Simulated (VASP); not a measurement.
# TiGa15As16 (a cell with a defect) in VASP: single point with PBE

Aim: the single point of TiGa15As16 (a cell with a defect) with PBE.

All numbers are computed with VASP 6.6.1; they aren't measurements. Logs are shortened: lines on timing, memory, paths and dates and some standing lists are left out, and cuts for length are marked.

### 1 The cell of the first run

The cell holds a defect, 32 atoms: a = 9.812 Å, b = 9.812 Å, c = 9.812 Å, α = 109.47°, β = 109.47°, γ = 109.47°.

### 2 Single point, PBE

The input, INCAR:

```
ALGO     = Normal         # electronic algorithm
EDIFF    = 1E-6           # SCF threshold, eV
ENCUT    = 400            # plane-wave cutoff, eV
GGA      = PE             # functional
GGA_COMPAT= F            
ISIF     = 2              # what is computed and relaxed
ISMEAR   = -1             # smearing method
LASPH    = T              # aspherical terms in the spheres
LCHARG   = F              # write CHGCAR
LREAL    = Auto         
LWAVE    = F              # write WAVECAR
NBANDS   = 166            # bands
NELECT   = 288.0        
NELM     = 120            # most SCF steps
PREC     = Accurate       # precision mode
SIGMA    = 0.01           # smearing width, eV
```

The input, KPOINTS:

```
Automatic mesh
0
Gamma
  2 2 2
  0.5 0.5 0.5
```

The input, POSCAR:

```
TiGa15As16
1.0
   -5.6649742041      5.6649742041     -5.6649742041
    5.6649742041      5.6649742041      5.6649742041
    5.6649742041     -5.6649742041     -5.6649742041
Ga Ti As
15 1 16
Direct
   -0.0016761811      0.0039395811     -0.0011057927
   -0.0003725128      0.2551998439      0.7516824177
   -0.0061586981      0.4947443350      0.4949274434
    0.0036633910      0.7481631794      0.2490007648
    0.2445261172     -0.0058437886      0.7459244821
    0.2553783195      0.5006993412      0.2502009624
    0.2497917119      0.7499580965      0.0003245805
    0.5005049361     -0.0005471731      0.5059874775
    0.4949914371      0.2440959707      0.2445961380
    0.5050939853      0.4999862295      0.0017548205
    0.4997323714      0.7513984607      0.7560298656
    0.7488393810     -0.0004550888      0.2552710818
    0.7500878178      0.2504514482      0.0007563067
    0.7510281668      0.5055417027      0.7505790265
    0.7496966230      0.7496474455      0.5002922443
    0.2509351152      0.2504726004      0.5008755993
   -0.0028315068      0.0012889570      0.7484266942
    0.0008416480      0.2499058286      0.5007859285
    0.0019892723      0.4982695429      0.2481827902
    0.0015637573      0.7534155799     -0.0003325798
    0.2494787877     -0.0002996979      0.5001552507
    0.2496765552      0.2496638413      0.2500931346
    0.2542436917      0.5025628292      0.0012899396
    0.2452837173      0.7461990198      0.7485728856
    0.4980003498     -0.0027681134      0.2524313667
    0.4980243259      0.2455787548     -0.0029923149
    0.5001814557      0.5005912407      0.7510445383
    0.5023725531      0.7504367876      0.5046596838
    0.7487951652      0.0019167989      0.0039923241
    0.7506323027      0.2542226151      0.7530654463
    0.7462829768      0.4978850589      0.4961428173
    0.7531067047      0.7491333010      0.2520311305
```

Potentials or basis: VASP PAW PBE potentials, release 64 (Ga_d, Ti_sv, As).

Run with:

```
> cat potpaw_PBE.64/Ga_d/POTCAR potpaw_PBE.64/Ti_sv/POTCAR potpaw_PBE.64/As/POTCAR > POTCAR
> mpirun -np 1 vasp_std > vasp.out
```

OUTCAR:

```text
EDIFF = 1E-6
   ENCUT = 400
   GGA = PE
   ISIF = 2
   ISMEAR = -1
   LASPH = T
   LREAL = Auto
   NELECT = 288.0
   NELM = 120
   PREC = Accurate

 ion  position               nearest neighbor table
   1  0.998  0.004  0.999-  17 2.45  22 2.45  29 2.46  20 2.47
   2  1.000  0.255  0.752-  30 2.44  18 2.45  23 2.46  17 2.47
   3  0.994  0.495  0.495-  31 2.44  18 2.45  19 2.46  24 2.47
   4  0.004  0.748  0.249-  19 2.44  21 2.45  20 2.46  32 2.47
   5  0.245  0.994  0.746-  24 2.44  21 2.45  17 2.46  26 2.47
   6  0.255  0.501  0.250-  22 2.44  23 2.44  28 2.46  19 2.47
[... 24 lines left out ...]
  31  0.746  0.498  0.496-   3 2.44  15 2.45  14 2.46   9 2.47
  32  0.753  0.749  0.252-  10 2.44  15 2.45  12 2.46   4 2.47

  LATTYP: Found a body centered cubic cell.
 ALAT       =    11.3299484082

  Lattice vectors:

 A1 = (  -5.6649742041,   5.6649742041,  -5.6649742041)
 A2 = (   5.6649742041,   5.6649742041,   5.6649742041)
 A3 = (   5.6649742041,  -5.6649742041,  -5.6649742041)

Analysis of symmetry for initial positions (statically):
=====================================================================
 Subroutine PRICEL returns:
 Original cell was already a primitive cell.

 Routine SETGRP: Setting up the symmetry group for a
 body centered cubic supercell.

 Subroutine GETGRP returns: Found  1 space group operations
 (whereof  1 operations were pure point group operations)
 out of a pool of 48 trial point group operations.

The static configuration has the point symmetry C_1 .

Analysis of symmetry for dynamics (positions and initial velocities):
=====================================================================
 Subroutine PRICEL returns:
 Original cell was already a primitive cell.

 Routine SETGRP: Setting up the symmetry group for a
 body centered cubic supercell.

 Subroutine GETGRP returns: Found  1 space group operations
 (whereof  1 operations were pure point group operations)
 out of a pool of 48 trial point group operations.

The dynamic configuration has the point symmetry C_1 .

 Subroutine INISYM returns: Found  1 space group operations
 (whereof  1 operations are pure point group operations),
 and found     1 'primitive' translations

----------------------------------------------------------------------------------------

                                     Primitive cell

  volume of cell :     727.1999

  direct lattice vectors                    reciprocal lattice vectors
    -5.664974204  5.664974204 -5.664974204     0.000000000  0.088261655 -0.088261655
     5.664974204  5.664974204  5.664974204     0.088261655  0.088261655  0.000000000
     5.664974204 -5.664974204 -5.664974204     0.088261655  0.000000000 -0.088261655

  length of vectors
     9.812023145  9.812023145  9.812023145     0.124820830  0.124820830  0.124820830

  position of ions in fractional coordinates (direct lattice)
     0.998323819  0.003939581  0.998894207
     0.999627487  0.255199844  0.751682418
     0.993841302  0.494744335  0.494927443
     0.003663391  0.748163179  0.249000765
     0.244526117  0.994156211  0.745924482
     0.255378319  0.500699341  0.250200962
[... 24 lines left out ...]
     0.746282977  0.497885059  0.496142817
     0.753106705  0.749133301  0.252031131

  ion indices of the primitive-cell ions
   primitive index   ion index
                 1           1
                 2           2
                 3           3
                 4           4
                 5           5
                 6           6
[... 24 lines left out ...]
                31          31
                32          32

----------------------------------------------------------------------------------------

 KPOINTS: Automatic mesh

Automatic generation of k-mesh.
 Grid dimensions read from file:
 generate k-points for:    2    2    2

 Generating k-lattice:

  Cartesian coordinates                     Fractional coordinates (reciprocal lattice)
     0.000000000  0.044130828 -0.044130828     0.500000000  0.000000000  0.000000000
     0.044130828  0.044130828  0.000000000     0.000000000  0.500000000  0.000000000
     0.044130828  0.000000000 -0.044130828     0.000000000  0.000000000  0.500000000

  Length of vectors
     0.062410415  0.062410415  0.062410415

  Shift w.r.t. Gamma in fractional coordinates (k-lattice)
     0.500000000  0.500000000  0.500000000

 Subroutine IBZKPT returns following result:
 ===========================================

 Found      4 irreducible k-points:

 Following reciprocal coordinates:
            Coordinates               Weight
  0.250000  0.250000  0.250000      2.000000
 -0.250000  0.250000  0.250000      2.000000
  0.250000 -0.250000  0.250000      2.000000
  0.250000  0.250000 -0.250000      2.000000
   k-points           NKPTS =      4   k-points in BZ     NKDIM =      4   number of bands    NBANDS=    166
   number of dos      NEDOS =    301   number of ions     NIONS =     32
   total plane-waves  NPLWV = 262144
   dimension x,y,z NGX =    64 NGY =   64 NGZ =   64
   dimension x,y,z NGXF=   128 NGYF=  128 NGZF=  128
   ions per type =              15   1  16
   NGX,Y,Z   is equivalent  to a cutoff of  10.84, 10.84, 10.84 a.u.
   NGXF,Y,Z  is equivalent  to a cutoff of  21.69, 21.69, 21.69 a.u.
 SYSTEM =  unknown system
   PREC   = accura    normal or accurate (medium, high low for compatibility)
   ISTART =      0    job   : 0-new  1-cont  2-samecut
   ICHARG =      2    charge: 1-file 2-atom 10-const
   ISPIN  =      1    spin polarized calculation?
   LNONCOLLINEAR =      F non collinear calculations
   LSORBIT =      F    spin-orbit coupling
   LASPH  =      T    aspherical Exc in radial PAW
   ENCUT  =  400.0 eV  29.40 Ry    5.42 a.u.  16.00 16.00 16.00*2*pi/ulx,y,z
   NELM   =    120;   NELMIN=  2; NELMDL= -5     # of ELM steps
   EDIFF  = 0.1E-05   stopping-criterion for ELM
   LREAL  =      T    real-space projection
   EDIFFG = 0.1E-04   stopping-criterion for IOM
   NSW    =      0    number of steps for IOM
   IBRION =     -1    ionic relax: 0-MD 1-quasi-New 2-CG
   NFREE  =      0    steps in history (QN), initial steepest desc. (CG)
   ISIF   =      2    stress and relaxation
   ISYM   =      2    0-nonsym 1-usesym 2-fastsym
   POTIM  = 0.5000    time-step for ionic-motion
   TEBEG  =    0.0;   TEEND  =   0.0 temperature during run
   PSTRESS=    0.0 pullay stress
   NELECT =     288.0000    total number of electrons
   NUPDOWN=      -1.0000    fix difference up-down
   EMIN   =  10.00;   EMAX   =-10.00  energy-range for DOS
   EFERMI =   0.00;   METHOD = LEGACY
   ISMEAR =    -1;   SIGMA  =   0.01  broadening in eV -4-tet -1-fermi 0-gaus
   EFERMI_NEDOS =   21; number of points for ismear=-14 and -15
   IALGO  =     38    algorithm
   IMIX   =      4    mixing-type and parameters
     AMIX     =   0.40;   BMIX     =  1.00
     AMIX_MAG =   1.60;   BMIX_MAG =  1.00
  volume/ion in A,a.u.               =      22.72       153.36
  Fermi-wavevector in a.u.,A,eV,Ry     =   1.202230  2.271886 19.665290  1.445358
  Thomas-Fermi vector in A             =   2.338018
   LORBIT       =      0    0 simple, 1 ext, 2 COOP (PROOUT), +10 PAW based schemes
   GGA     = PE    functional components
   LHFCALC =     F    Hartree Fock is set to
   AEXX    =    0.0000 exact exchange contribution
   IVDW    =     0    specifies the selected vdW correction
   LEPSILON=     F    determine dielectric tensor
   LRPA    =     F    only Hartree local field effects (RPA)
 non-spin polarized calculation
  energy-cutoff  :      400.00
  volume of cell :      727.20
 maximum number of plane-waves:     13258
   NGX = 31   NGY = 31   NGZ = 31

 number of electron     288.0000012 magnetization

 Free energy of the ion-electron system (eV)
  ---------------------------------------------------
  ext. energy  EPLUGINS =         0.00000000
  ---------------------------------------------------
  free energy    TOTEN  =      -131.17890700 eV

  energy without entropy =     -131.16834013  energy(sigma->0) =     -131.17362356

 E-fermi :   4.9639     XC(G=0):  -9.6047

 val. band max:        4.9476232933   @ k =   0.2500  -0.2500   0.2500
 cond. band min:       4.9640237335   @ k =   0.2500   0.2500   0.2500
 fundamental gap:      0.0164004402
 Fermi energy:         4.9639402844

 k-point     1 :       0.2500    0.2500    0.2500
  band No.  band energies     occupation
      1     -52.2757      2.00000
      2     -28.6047      2.00000
      3     -28.6030      2.00000
      4     -28.5996      2.00000
      5     -10.9749      2.00000
      6     -10.9744      2.00000
[... 148 lines left out ...]
    155       6.0656      0.00000
    156       6.1414      0.00000

 k-point     2 :      -0.2500    0.2500    0.2500
  band No.  band energies     occupation
      1     -52.2758      2.00000
      2     -28.6047      2.00000
      3     -28.6030      2.00000
      4     -28.5996      2.00000
      5     -10.9831      2.00000
      6     -10.9828      2.00000
[... 148 lines left out ...]
    155       6.6587      0.00000
    156       6.6607      0.00000

 k-point     3 :       0.2500   -0.2500    0.2500
  band No.  band energies     occupation
      1     -52.2758      2.00000
      2     -28.6047      2.00000
      3     -28.6030      2.00000
      4     -28.5996      2.00000
      5     -10.9829      2.00000
      6     -10.9828      2.00000
[... 148 lines left out ...]
    155       6.6592      0.00000
    156       6.6617      0.00000

 k-point     4 :       0.2500    0.2500   -0.2500
  band No.  band energies     occupation
      1     -52.2758      2.00000
      2     -28.6047      2.00000
      3     -28.6030      2.00000
      4     -28.5996      2.00000
      5     -10.9832      2.00000
      6     -10.9825      2.00000
[... 148 lines left out ...]
    155       6.6578      0.00000
    156       6.6605      0.00000
 [bands above 156 left out]

------------------------ aborting loop because EDIFF is reached ----------------------------------------

  FORCE on cell =-STRESS in cart. coord.  units (eV):
  Direction    XX          YY          ZZ          XY          YZ          ZX
  --------------------------------------------------------------------------------------
  -------------------------------------------------------------------------------------
  Total       23.7726134     23.7736705     23.7669892     -0.0689757     -0.0259182      0.0603254
  in kB       52.3761665     52.3784956     52.3637752     -0.1519682     -0.0571033      0.1329097
  external PRESSURE =      52.3728124 kB  Pullay stress =       0.0000000 kB

 VOLUME and BASIS-vectors are now :
 -----------------------------------------------------------------------------
  energy-cutoff  :      400.00
  volume of cell :      727.20
      direct lattice vectors                 reciprocal lattice vectors
    -5.664974204  5.664974204 -5.664974204     0.000000000  0.088261655 -0.088261655
     5.664974204  5.664974204  5.664974204     0.088261655  0.088261655  0.000000000
     5.664974204 -5.664974204 -5.664974204     0.088261655  0.000000000 -0.088261655

 POSITION                                       TOTAL-FORCE (eV/Angst)
 -----------------------------------------------------------------------------------
      0.02555      0.01909    -11.29187        -0.062204     -0.047131     -0.032990
      0.04110      2.85030     -8.47542        -0.048980     -0.060831     -0.049393
     -0.02362      5.62905     -5.63112         0.072447      0.080355     -0.037827
      5.62816      2.84850      2.80699         0.052061     -0.059536      0.044963
      8.47228      2.79146      0.02099         0.060803      0.034800     -0.062990
      2.80712      2.86578     -0.02764         0.056697     -0.028987      0.079349
[... 24 lines left out ...]
      1.40347      4.23754     -4.21780        -0.006293     -0.035411      0.021585
      1.40524      7.08240     -1.45026         0.005195      0.032552      0.006357
 -----------------------------------------------------------------------------------
    total drift:                                0.023314     -0.024916     -0.014486

  FREE ENERGIE OF THE ION-ELECTRON SYSTEM (eV)
  ---------------------------------------------------
  free  energy   TOTEN  =      -131.1789070009 eV

  energy  without entropy=     -131.1683401280  energy(sigma->0) =     -131.17362356
```

Wall time 27 min (1 thread of Intel Xeon 8259CL, shared host); peak memory 0.69 GiB.

Results:

```yaml
Free_energy: -131.1789 eV
Largest_force: 0.118 eV/Å
```

Forces on the atoms (eV/Å):
```
Ga  -0.062 -0.047 -0.033
Ga  -0.049 -0.061 -0.049
Ga   0.072  0.080 -0.038
Ga   0.052 -0.060  0.045
Ga   0.061  0.035 -0.063
Ga   0.057 -0.029  0.079
Ga   0.006 -0.002 -0.011
Ga  -0.072  0.064  0.029
Ga   0.035  0.084 -0.075
Ga   0.061 -0.040  0.025
Ga  -0.043  0.077  0.041
Ga  -0.074  0.031  0.063
Ga  -0.007 -0.006  0.002
Ga  -0.050 -0.044 -0.077
Ga  -0.013  0.006 -0.003
Ti  -0.018 -0.010  0.010
As   0.015  0.039 -0.016
As   0.061 -0.075  0.047
As   0.010 -0.011 -0.032
As   0.024 -0.005  0.002
As  -0.045 -0.074 -0.046
As  -0.047  0.017  0.054
As  -0.019 -0.027  0.017
As  -0.039  0.001  0.016
As   0.032  0.012  0.007
As   0.001  0.010  0.032
As   0.064  0.065 -0.068
As   0.009 -0.029  0.008
As  -0.009  0.004 -0.039
As  -0.011 -0.003  0.046
As  -0.006 -0.035  0.022
As   0.005  0.033  0.006
```

Caveat: the cell carries a net charge on a neutralising background, which shifts energy and pressure; the cell is charged against a uniform background, so pressure and absolute levels hang on convention.
